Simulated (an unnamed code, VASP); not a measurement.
# BaTiO3: VASP beside the unnamed code

```xyz
5
Lattice="3.8830 0.0000 0.0000 0.0000 2.7995 2.8156 0.0000 -2.7995 2.8156" Properties=species:S:1:pos:R:3 pbc="T T T"
Ba    0.0000    0.0000    0.0236
Ti    1.9415    0.0000    2.8993
O     0.0000    0.0000    2.7744
O     1.9415   -1.3817    4.1815
O     1.9415    1.3817    4.1815
```

Alike in both runs: functional r2SCAN; k mesh 8 × 8 × 8; occupations fermi-dirac, width 0.02 eV; no spin polarisation.

The unnamed code relaxed the structure, and its values are those at the end. VASP's run is a single point on that final structure, the one shown.

```csv
,VASP,unnamed code
version,VASP 6.6.1,unnamed code
potentials or method,"VASP PAW PBE potentials, release 64 (Ba_sv, Ti_sv, O)",PAW plane waves
plane-wave cutoff (eV),660,500
valence electrons in the cell,40,40
```

```tsv
	VASP	unnamed code	unnamed code less VASP
gap on the k mesh at the Fermi level (eV)	2.45	2.48	+0.031
pressure (GPa)	11.5	9.4	-2.09
rms of the force components (eV/Å)	0.037	0.001	-0.0367
```

VASP's potentials were made for PBE, not for r2SCAN. The unnamed code's warnings: stress scf threshold loose.

Neither program's run includes spin-orbit coupling.

Run times:

- unnamed code: 98 s of wall time on 2 threads of an Intel Xeon Platinum 8488C (Sapphire Rapids), started by `dft run input.yaml --threads 2 --pin off --max-ram 5632MiB --backend cpu --events-out ev --progress --plain --runs-dir out`.

Each run was timed once on a host shared with other jobs, which can slow it. The unnamed code's time covers its whole relaxation, of 6 steps. The unnamed code was a development build.
